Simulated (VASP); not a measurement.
# LiB3Pt (P6/mmm) in VASP: further runs

LiB3Pt is run at these levels: PBE; tasks: single point, relaxation of cell and atoms.

Program: VASP 6.6.1. These are calculated values, not measurements. Logs are shortened: lines on timing, memory, paths and dates and some standing lists are left out, and cuts for length are marked.

## Step 1: The cell of the first run

The structure is hexagonal, space group P6/mmm (No. 191). Conventional cell: a = 3.460 Å, b = 3.460 Å, c = 4.865 Å, α = 90.00°, β = 90.00°, γ = 120.00°. Within 2.3 Å of Li (site symmetry 6/mmm) lie 6 B at 1.73 Å. B (site symmetry mmm) has 2 Li at 1.73 Å and 4 B at 1.73 Å within 2.3 Å. Within 3.2 Å of Pt (site symmetry 6/mmm) lie 2 Li at 2.43 Å and 12 B at 2.98 Å.

The cell was generated, and may not be a known phase.

## Step 2: Single point, PBE

Input file INCAR:

```
SYSTEM = LiB3Pt
ALGO = Normal
EDIFF = 1E-6
ENCUT = 520
GGA = PE
ISIF = 2
ISMEAR = 0
LASPH = .True.
LCHARG = .False.
LREAL = .False.
LWAVE = .False.
NBANDS = 19
NELM = 100
PREC = Accurate
SIGMA = 0.1
```

Input file KPOINTS:

```
k-points
0
Gamma
  6 6 4
  0 0 0
```

Input file POSCAR:

```
LiB3Pt
1.0
    3.4598382000      0.0000000000      0.0000000000
   -1.7299191000      2.9963077800      0.0000000000
    0.0000000000      0.0000000000      4.8647599300
Li B Pt
1 3 1
Direct
    0.0000000000      0.0000000000      0.5000000000
    0.5000000000      0.0000000000      0.5000000000
    0.0000000000      0.5000000000      0.5000000000
    0.5000000000      0.5000000000      0.5000000000
    0.0000000000      0.0000000000      0.0000000000
```

Potentials or basis: VASP PAW PBE potentials, release 64 (Li_sv, B, Pt).

Launch:

```bash
> cat potpaw_PBE.64/Li_sv/POTCAR potpaw_PBE.64/B/POTCAR potpaw_PBE.64/Pt/POTCAR > POTCAR
> mpirun -np 1 vasp_std > vasp.out
```

OUTCAR:

```text
SYSTEM = LiB3Pt
   EDIFF = 1E-6
   ENCUT = 520
   GGA = PE
   ISIF = 2
   ISMEAR = 0
   LASPH = .True.
   LREAL = .False.
   NELM = 100
   PREC = Accurate

 ion  position               nearest neighbor table
   1  0.000  0.000  0.500-   2 1.73   2 1.73   4 1.73   3 1.73   3 1.73   4 1.73   5 2.43   5 2.43

   2  0.500  0.000  0.500-   1 1.73   1 1.73   4 1.73   4 1.73   3 1.73   3 1.73
   3  0.000  0.500  0.500-   4 1.73   4 1.73   1 1.73   1 1.73   2 1.73   2 1.73
   4  0.500  0.500  0.500-   3 1.73   3 1.73   1 1.73   2 1.73   2 1.73   1 1.73
   5  0.000  0.000  0.000-   1 2.43   1 2.43

  LATTYP: Found a hexagonal cell.
 ALAT       =     3.4598382000
 C/A-ratio  =     1.4060657316

  Lattice vectors:

 A1 = (   3.4598382000,   0.0000000000,   0.0000000000)
 A2 = (  -1.7299191000,   2.9963077800,   0.0000000000)
 A3 = (   0.0000000000,   0.0000000000,   4.8647599300)

Analysis of symmetry for initial positions (statically):
=====================================================================
 Subroutine PRICEL returns:
 Original cell was already a primitive cell.

 Routine SETGRP: Setting up the symmetry group for a
 hexagonal supercell.

 Subroutine GETGRP returns: Found 24 space group operations
 (whereof 24 operations were pure point group operations)
 out of a pool of 24 trial point group operations.

The static configuration has the point symmetry D_6h.

Analysis of symmetry for dynamics (positions and initial velocities):
=====================================================================
 Subroutine PRICEL returns:
 Original cell was already a primitive cell.

 Routine SETGRP: Setting up the symmetry group for a
 hexagonal supercell.

 Subroutine GETGRP returns: Found 24 space group operations
 (whereof 24 operations were pure point group operations)
 out of a pool of 24 trial point group operations.

The dynamic configuration has the point symmetry D_6h.

 Subroutine INISYM returns: Found 24 space group operations
 (whereof 24 operations are pure point group operations),
 and found     1 'primitive' translations

----------------------------------------------------------------------------------------

                                     Primitive cell

  volume of cell :      50.4317

  direct lattice vectors                    reciprocal lattice vectors
     3.459838200  0.000000000  0.000000000     0.289030857  0.166872043  0.000000000
    -1.729919100  2.996307780  0.000000000     0.000000000  0.333744086  0.000000000
     0.000000000  0.000000000  4.864759930     0.000000000  0.000000000  0.205559989

  length of vectors
     3.459838200  3.459838205  4.864759930     0.333744086  0.333744086  0.205559989

  position of ions in fractional coordinates (direct lattice)
     0.000000000  0.000000000  0.500000000
     0.500000000  0.000000000  0.500000000
     1.000000000  0.500000000  0.500000000
     0.500000000  0.500000000  0.500000000
     0.000000000  0.000000000  0.000000000

  ion indices of the primitive-cell ions
   primitive index   ion index
                 1           1
                 2           2
                 3           3
                 4           4
                 5           5

----------------------------------------------------------------------------------------

 KPOINTS: k-points

Automatic generation of k-mesh.
 Grid dimensions read from file:
 generate k-points for:    6    6    4

 Generating k-lattice:

  Cartesian coordinates                     Fractional coordinates (reciprocal lattice)
     0.048171809  0.027812007  0.000000000     0.166666667  0.000000000  0.000000000
     0.000000000  0.055624014  0.000000000     0.000000000  0.166666667  0.000000000
     0.000000000  0.000000000  0.051389997     0.000000000  0.000000000  0.250000000

  Length of vectors
     0.055624014  0.055624014  0.051389997

  Shift w.r.t. Gamma in fractional coordinates (k-lattice)
     0.000000000  0.000000000  0.000000000

 Subroutine IBZKPT returns following result:
 ===========================================

 Found     21 irreducible k-points:

 Following reciprocal coordinates:
            Coordinates               Weight
  0.000000  0.000000  0.000000      1.000000
  0.166667 -0.000000  0.000000      6.000000
  0.333333  0.000000  0.000000      6.000000
  0.500000 -0.000000  0.000000      3.000000
  0.166667  0.166667  0.000000      6.000000
  0.333333  0.166667  0.000000     12.000000
[... 13 lines left out ...]
  0.333333  0.166667  0.500000     12.000000
  0.333333  0.333333  0.500000      2.000000
   k-points           NKPTS =     21   k-points in BZ     NKDIM =     21   number of bands    NBANDS=     19
   number of dos      NEDOS =    301   number of ions     NIONS =      5
   total plane-waves  NPLWV =  28224
   dimension x,y,z NGX =    28 NGY =   28 NGZ =   36
   dimension x,y,z NGXF=    56 NGYF=   56 NGZF=   72
   ions per type =               1   3   1
[... 33 lines left out ...]
  volume/ion in A,a.u.               =      10.09        68.07
  Fermi-wavevector in a.u.,A,eV,Ry     =   1.241599  2.346281 20.974290  1.541567
  Thomas-Fermi vector in A             =   2.375989
   LORBIT       =      0    0 simple, 1 ext, 2 COOP (PROOUT), +10 PAW based schemes
   GGA     = PE    functional components
   LHFCALC =     F    Hartree Fock is set to
   AEXX    =    0.0000 exact exchange contribution
   IVDW    =     0    specifies the selected vdW correction
   LEPSILON=     F    determine dielectric tensor
   LRPA    =     F    only Hartree local field effects (RPA)
 non-spin polarized calculation
 Gauss-broadening in eV      SIGMA  =   0.10
  energy-cutoff  :      520.00
  volume of cell :       50.43
 maximum number of plane-waves:      1378
 NGX is ok and might be reduce to    28

 number of electron      22.0000000 magnetization

 Free energy of the ion-electron system (eV)
  ---------------------------------------------------
  ext. energy  EPLUGINS =         0.00000000
  ---------------------------------------------------
  free energy    TOTEN  =       -22.47986622 eV

  energy without entropy =      -22.47654550  energy(sigma->0) =      -22.47820586

 E-fermi :   5.6375     XC(G=0): -11.2448

 val. band max:        5.6190266039   @ k =   0.3333   0.3333   0.5000
 cond. band min:       5.7389243463   @ k =   0.3333   0.3333   0.2500
 fundamental gap:      0.1198977424
 Fermi energy:         5.6375227551

 k-point     1 :       0.0000    0.0000    0.0000
  band No.  band energies     occupation
      1     -38.5463      2.00000
      2      -7.0818      2.00000
      3      -1.2291      2.00000
      4       0.0372      2.00000
      5       1.8180      2.00000
      6       1.8180      2.00000
[... 11 lines left out ...]
     18      19.1182      0.00000
     19      19.1869      0.00000

 k-point     2 :       0.1667   -0.0000    0.0000
  band No.  band energies     occupation
      1     -38.5467      2.00000
      2      -6.8772      2.00000
      3      -1.7413      2.00000
      4       0.3227      2.00000
      5       1.3860      2.00000
      6       1.6989      2.00000
[... 11 lines left out ...]
     18      16.8525      0.00000
     19      19.2991      0.00000

 k-point     3 :       0.3333    0.0000    0.0000
  band No.  band energies     occupation
      1     -38.5473      2.00000
      2      -6.3004      2.00000
      3      -3.0646      2.00000
      4       1.0262      2.00000
      5       1.2095      2.00000
      6       1.5045      2.00000
[... 11 lines left out ...]
     18      13.6198      0.00000
     19      16.8685      0.00000

 k-point     4 :       0.5000   -0.0000    0.0000
  band No.  band energies     occupation
      1     -38.5477      2.00000
      2      -5.7768      2.00000
      3      -3.9540      2.00000
      4       1.2394      2.00000
      5       1.4211      2.00000
      6       1.4861      2.00000
[... 341 lines left out ...]
     18      15.6038      0.00000
     19      17.6729      0.00000

 k-point    20 :       0.3333    0.1667    0.5000
  band No.  band energies     occupation
      1     -38.5460      2.00000
      2      -5.7709      2.00000
      3      -3.8756      2.00000
      4       0.4096      2.00000
      5       1.3365      2.00000
      6       2.9025      2.00000
[... 11 lines left out ...]
     18      15.2168      0.00000
     19      16.7454      0.00000

 k-point    21 :       0.3333    0.3333    0.5000
  band No.  band energies     occupation
      1     -38.5462      2.00000
      2      -4.9396      2.00000
      3      -4.9396      2.00000
      4       0.1152      2.00000
      5       2.6851      2.00000
      6       2.9948      2.00000
[... 11 lines left out ...]
     18      15.6218      0.00000
     19      17.7568      0.00000

------------------------ aborting loop because EDIFF is reached ----------------------------------------

  FORCE on cell =-STRESS in cart. coord.  units (eV):
  Direction    XX          YY          ZZ          XY          YZ          ZX
  --------------------------------------------------------------------------------------
  -------------------------------------------------------------------------------------
  Total        8.1071363      8.1071364     -4.0598481     -0.0000000     -0.0000000      0.0000000
  in kB      257.5576384    257.5576394   -128.9783285     -0.0000000     -0.0000000      0.0000000
  external PRESSURE =     128.7123164 kB  Pullay stress =       0.0000000 kB

 VOLUME and BASIS-vectors are now :
 -----------------------------------------------------------------------------
  energy-cutoff  :      520.00
  volume of cell :       50.43
      direct lattice vectors                 reciprocal lattice vectors
     3.459838200  0.000000000  0.000000000     0.289030857  0.166872043  0.000000000
    -1.729919100  2.996307780  0.000000000     0.000000000  0.333744086  0.000000000
     0.000000000  0.000000000  4.864759930     0.000000000  0.000000000  0.205559989

 POSITION                                       TOTAL-FORCE (eV/Angst)
 -----------------------------------------------------------------------------------
      0.00000      0.00000      2.43238        -0.000000      0.000000      0.000000
      1.72992      0.00000      2.43238        -0.000000      0.000000      0.000000
     -0.86496      1.49815      2.43238        -0.000000      0.000000      0.000000
      0.86496      1.49815      2.43238        -0.000000      0.000000      0.000000
      0.00000      0.00000      0.00000         0.000000      0.000000      0.000000
 -----------------------------------------------------------------------------------
    total drift:                               -0.000000     -0.000000      0.000000

  FREE ENERGIE OF THE ION-ELECTRON SYSTEM (eV)
  ---------------------------------------------------
  free  energy   TOTEN  =       -22.4798662167 eV

  energy  without entropy=      -22.4765454961  energy(sigma->0) =      -22.47820586
```

Wall time 20 s (1 thread of Intel Xeon 8481C, shared host); peak memory 0.18 GiB.

Results:

```yaml
Free_energy: -22.4799 eV
Band_gap_on_the_k_mesh: zero (bands 11 and 12 overlap by 1.62 eV)
```

Caveat: the cutoff is under 1.25 times the usual one of these potentials, so pressure, stress and relaxed cells hold a basis-set (Pulay) error; spin-orbit coupling is left out, which moves the levels of the heavy elements.

## Step 3: Single point, PBE

This run uses another cell than the first one, of 10.00 Å³/atom.

Input file INCAR:

```
SYSTEM = LiB3Pt
PREC = Accurate
ENCUT = 520
EDIFF = 1E-7
ISMEAR = 0
SIGMA = 0.1
LREAL = .FALSE.
LASPH = .TRUE.
NELM = 80
ALGO = Normal
ISIF = 2
LWAVE = .FALSE.
LCHARG = .FALSE.
GGA = PE
NBANDS = 19
```

Input file KPOINTS:

```
regular mesh
0
G
  6 6 4
  0 0 0
```

POSCAR: that of step 2 with these lines changed.

```diff
@@ -2,5 +2,5 @@
 1.0
-    3.4598382000      0.0000000000      0.0000000000
-   -1.7299191000      2.9963077800      0.0000000000
-    0.0000000000      0.0000000000      4.8647599300
+    3.6893584716      0.0000000000      0.0000000000
+   -1.8446792358      3.1950781601      0.0000000000
+    0.0000000000      0.0000000000      4.2399390417
 Li B Pt
```

Potentials or basis: VASP PAW PBE potentials, release 64 (Li_sv, B, Pt).

Launch:

```bash
> cat potpaw_PBE.64/Li_sv/POTCAR potpaw_PBE.64/B/POTCAR potpaw_PBE.64/Pt/POTCAR > POTCAR
> mpirun -np 1 vasp_std > vasp.out
```

It took 14 s on 1 thread of Intel Xeon 8481C, shared host; peak memory 0.18 GiB.

Results (log left out):

```
Free energy            : -23.1922 eV
Band gap on the k mesh : zero (bands 11 and 12 overlap by 0.45 eV)
```

Levels at points of the mesh, in eV from the Fermi level:
```csv
k point,band 9,band 10,band 11,band 12,band 13,band 14
"(0.00, 0.00, 0.00)",-2.44,-2.13,-2.13,-0.38,2.30,2.30
"(0.50, 0.00, 0.00)",-1.17,-1.13,-0.60,1.96,3.28,3.35
"(0.00, 0.00, 0.50)",-2.18,-0.03,-0.03,1.36,1.36,4.84
"(0.50, 0.00, 0.50)",-1.59,-1.07,-0.32,-0.06,3.19,4.50
```

Caveat: the k points lie up to 0.37 Å⁻¹ apart; the cutoff is under 1.25 times the usual one of these potentials, so pressure, stress and relaxed cells hold a basis-set (Pulay) error; spin-orbit coupling is left out, which moves the levels of the heavy elements.

## Step 4: Relaxation of cell and atoms, PBE

Input file INCAR:

```
ALGO = Normal
EDIFF = 1E-6
EDIFFG = -0.04
ENCUT = 600
GGA = PE
IBRION = 2
ISIF = 3
ISMEAR = 0
LASPH = T
LCHARG = F
LREAL = F
LWAVE = F
NELM = 80
NSW = 90
PREC = Accurate
SIGMA = 0.1
```

Input file KPOINTS:

```
k-points
0
Gamma
  6 6 4
```

POSCAR: that of step 3 with these lines changed.

```diff
@@ -2,5 +2,5 @@
 1.0
-    3.6893584716      0.0000000000      0.0000000000
-   -1.8446792358      3.1950781601      0.0000000000
-    0.0000000000      0.0000000000      4.2399390417
+    3.4598382000      0.0000000000      0.0000000000
+   -1.7299191000      2.9963077800      0.0000000000
+    0.0000000000      0.0000000000      4.8647599300
 Li B Pt
```

Launch:

```bash
> cat potpaw_PBE.64/Li_sv/POTCAR potpaw_PBE.64/B/POTCAR potpaw_PBE.64/Pt/POTCAR > POTCAR
> mpirun -np 1 vasp_std > vasp.out
```

Run time: 60 s. Hardware: 1 thread of Intel Xeon 8481C, shared host; peak memory 0.2 GiB.

It converged, with:

- Free energy: -23.1994 eV
- Relaxed volume: 10.06 Å³/atom
- Relaxed cell: a = 3.695 Å, b = 3.695 Å, c = 4.256 Å, α = 90.00°, β = 90.00°, γ = 120.00°
- Space group after relaxing (to 0.1 Å): P6/mmm (No. 191)
- Energy gained by relaxing: 142.0 meV/atom
- Ionic steps: 8
- Pressure after relaxing: -0.5 GPa
- Band gap on the k mesh: zero (bands 11 and 12 overlap by 0.46 eV)

Stress tensor (GPa, compression positive):
```
-0.51  0.00  0.00
 0.00 -0.51  0.00
 0.00  0.00 -0.60
```

Step by step:
```tsv
step	energy change (eV)	largest force (eV/Å)	pressure (GPa)	volume (Å³)
1	0.0000	0.0000	12.79	50.43
2	-0.4967	0.0000	-8.64	56.30
3	-0.5196	0.0000	-5.39	55.10
4	-0.6392	0.0000	-3.13	52.92
5	-0.6990	0.0000	-0.23	50.89
6	-0.7053	0.0000	1.19	50.00
7	-0.7053	0.0000	1.36	49.90
8	-0.7099	0.0000	-0.54	50.32
```

Final structure:
```
Li B Pt
1.0
     3.69486    0.00000    0.00000
    -1.84743    3.19984    0.00000
     0.00000    0.00000    4.25640
Li B Pt
1 3 1
Direct
  0.00000 0.00000 0.50000
  0.50000 0.00000 0.50000
  0.00000 0.50000 0.50000
  0.50000 0.50000 0.50000
  0.00000 0.00000 0.00000
```

Levels at points of the mesh, in eV from the Fermi level:
```csv
k point,band 7,band 8,band 9,band 10,band 11,band 12,band 13,band 14,band 15
"(0.00, 0.00, 0.00)",-2.99,-2.40,-2.40,-2.09,-2.09,-0.40,2.26,2.26,5.52
"(0.50, 0.00, 0.00)",-2.50,-2.16,-1.14,-1.11,-0.59,1.94,3.27,3.30,4.77
"(0.00, 0.00, 0.50)",-3.06,-2.15,-2.15,-0.04,-0.04,1.35,1.35,4.78,6.31
"(0.50, 0.00, 0.50)",-3.29,-2.90,-1.57,-1.05,-0.31,-0.07,3.20,4.49,5.33
```

Caveat: the cutoff is under 1.25 times the usual one of these potentials, so pressure, stress and relaxed cells hold a basis-set (Pulay) error; spin-orbit coupling is left out, which moves the levels of the heavy elements.

## Step 5: Single point, PBE

This run uses another cell than the first one, of 10.11 Å³/atom.

Input file INCAR:

```
SYSTEM = LiB3Pt
PREC     = Accurate       ! precision mode
ENCUT    = 520            ! plane-wave cutoff, eV
EDIFF    = 1E-6           ! SCF threshold, eV
ISMEAR   = 0              ! smearing method
SIGMA    = 0.1            ! smearing width, eV
LREAL    = .FALSE.        ! projectors in reciprocal space
LASPH    = .TRUE.         ! aspherical terms in the spheres
NELM     = 80             ! most SCF steps
ALGO     = Normal         ! electronic algorithm
ISIF     = 2              ! what is computed and relaxed
LWAVE    = .FALSE.        ! write WAVECAR
LCHARG   = .FALSE.        ! write CHGCAR
GGA      = PE             ! functional
NBANDS   = 19             ! bands
```

Input file KPOINTS:

```
regular mesh
0
G
  12 12 10
  0 0 0
```

POSCAR: that of step 4 with these lines changed.

```diff
@@ -2,5 +2,5 @@
 1.0
-    3.4598382000      0.0000000000      0.0000000000
-   -1.7299191000      2.9963077800      0.0000000000
-    0.0000000000      0.0000000000      4.8647599300
+    3.6811824006      0.0000000000      0.0000000000
+   -1.8405912003      3.1879974749      0.0000000000
+    0.0000000000      0.0000000000      4.3069901906
 Li B Pt
```

Launch:

```bash
> cat potpaw_PBE.64/Li_sv/POTCAR potpaw_PBE.64/B/POTCAR potpaw_PBE.64/Pt/POTCAR > POTCAR
> mpirun -np 1 vasp_std > vasp.out
```

It took 74 s on 1 thread of Intel Xeon Platinum 8488C (Sapphire Rapids), shared host; peak memory 0.24 GiB.

It converged, with:

| Item | Value |
| --- | --- |
| Free energy | -23.2298 eV |
| Band gap on the k mesh | zero (bands 11 and 12 overlap by 1.24 eV) |

Levels at points of the mesh, in eV from the Fermi level:
```
           k point  band 9  band 10  band 11  band 12  band 13  band 14
(0.00, 0.00, 0.00)   -2.31    -1.98    -1.98    -0.48     2.32     2.32
(0.50, 0.00, 0.00)   -1.06    -1.02    -0.63     1.91     3.18     3.21
(0.00, 0.00, 0.50)   -2.08    -0.06    -0.06     1.46     1.46     4.59
(0.50, 0.00, 0.50)   -1.53    -0.98    -0.23    -0.08     3.29     4.60
```

Caveat: the cutoff is under 1.25 times the usual one of these potentials, so pressure, stress and relaxed cells hold a basis-set (Pulay) error; spin-orbit coupling is left out, which moves the levels of the heavy elements.

## Step 6: Overview

| task | cell | k mesh | cutoff (eV) | gap on the mesh (eV) |
| --- | --- | --- | --- | --- |
| single point | a = 3.460, b = 3.460, c = 4.865 Å, angles 90.0, 90.0, 120.0°, 5 atoms | 6 × 6 × 4 | 520 | none |
| single point | a = 3.689, b = 3.689, c = 4.240 Å, angles 90.0, 90.0, 120.0°, 5 atoms | 6 × 6 × 4 | 520 | none |
| relaxation of cell and atoms | relaxed from a = 3.460, b = 3.460, c = 4.865 Å, angles 90.0, 90.0, 120.0°, 5 atoms | 6 × 6 × 4 | 600 | none |
| single point | a = 3.681, b = 3.681, c = 4.307 Å, angles 90.0, 90.0, 120.0°, 5 atoms | 12 × 12 × 10 | 520 | none |

Alike in all rows: level PBE; potentials or basis VASP PAW PBE potentials, release 64 (Li_sv, B, Pt); no spin polarisation; smearing gaussian 0.1 eV.

Caveats: some runs use coarse meshes; the cutoff is under 1.25 times the usual one of these potentials, so pressure, stress and relaxed cells hold a basis-set (Pulay) error; spin-orbit coupling is left out, which moves the levels of the heavy elements.

Absolute energies hang on the potentials; compare differences alone.

The gap in the log of VASP goes by the Fermi energy; the results here count the filled bands.